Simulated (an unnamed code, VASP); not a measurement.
## Two plane-wave programs on TeAs2

```
Te As
1.0
    -3.55645    3.55645    2.94052
     3.55645   -3.55645    2.94052
     3.55645    3.55645   -2.94052
Te As
2 4
Direct
  0.75000 0.25000 0.50000
  0.00000 0.00000 0.00000
  0.37500 0.62500 0.25000
  0.37500 0.12500 0.75000
  0.37500 0.62500 0.75000
  0.87500 0.62500 0.25000
```

Alike in both runs: task single point; functional PBE; k mesh 8 × 8 × 8; occupations fermi-dirac, width 0.02 eV; no spin polarisation.

|  | VASP | unnamed code |
| --- | --- | --- |
| version | VASP 6.6.1 | unnamed code |
| potentials or method | VASP PAW PBE potentials, release 64 (Te, As) | scalar-relativistic, plane waves, PAW |
| plane-wave cutoff (eV) | 520 | 420 |
| valence electrons in the cell | 32 | 92 |

VASP gave:

```
gap on the k mesh at the Fermi level (eV)                     : none
pressure (GPa)                                                : -0.7
traceless stress, the component that is largest in VASP (GPa) : -0.60
```

**Question.** Which values does the unnamed code return?

**Answer.** gap on the k mesh at the Fermi level (eV): none; pressure (GPa): -0.7; traceless stress, the component that is largest in VASP (GPa): -0.62.

A gap of «none» marks a metal or a gap that the smearing closes. With one functional, cell and mesh, what is left measures potentials, basis and numerics. VASP's potentials hold 32 valence electrons a cell and the unnamed code's 92, so a difference there can come from the potentials and not from the codes.

Neither program's run includes spin-orbit coupling.

Cost of the runs:

- unnamed code: 8.6 s of wall time on 1 thread of an AMD EPYC 9R45 (Zen 5), started by `dft run input.yaml --threads 1 --pin off --max-ram 2560MiB --backend cpu --events-out ev --progress --plain --runs-dir out`.

Each time is that of a single run on a shared host, so it is rough. A time includes anything else that the run computed. The unnamed code was a development build. These times show the scale of the cost.
